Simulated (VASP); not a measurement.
A run of VASP 6.6.1:

Contents of INCAR:

```
PREC = Accurate ; ENCUT = 500
EDIFF = 1E-6 ; ISMEAR = 0
SIGMA = 0.05 ; LREAL = False
LASPH = True ; NELM = 120
ALGO = Normal ; ISIF = 2
LWAVE = False ; LCHARG = False
GGA = PS ; NBANDS = 21
GGA_COMPAT = False
```

Contents of KPOINTS:

```
regular mesh
0
Gamma
  4 4 4
```

File POSCAR:

```
ZnAgH3
1.0
    4.1800000000      0.0000000000      0.0000000000
    0.0000000000      4.1800000000      0.0000000000
    0.0000000000      0.0000000000      4.1800000000
Ag Zn H
1 1 3
Direct
    0.0000000000      0.0000000000      0.0000000000
    0.5000000000      0.5000000000      0.5000000000
    0.5000000000      0.5000000000      0.0000000000
    0.5000000000      0.0000000000      0.5000000000
    0.0000000000      0.5000000000      0.5000000000
```

Potentials or basis: VASP PAW PBE potentials, release 64 (Ag, Zn, H).

Command:

```bash
$ cat potpaw_PBE.64/Ag/POTCAR potpaw_PBE.64/Zn/POTCAR potpaw_PBE.64/H/POTCAR > POTCAR
$ mpirun -np 1 vasp_std > vasp.out
```

Hardware: 1 thread of Intel Xeon 8481C, on a shared host.

Problem. Estimate the wall time of this run.

Solution. Run time: 13 s on 1 thread of Intel Xeon 8481C, with other jobs on the host, peak memory 0.17 GiB. Counts: scf iterations 13, k points 10.
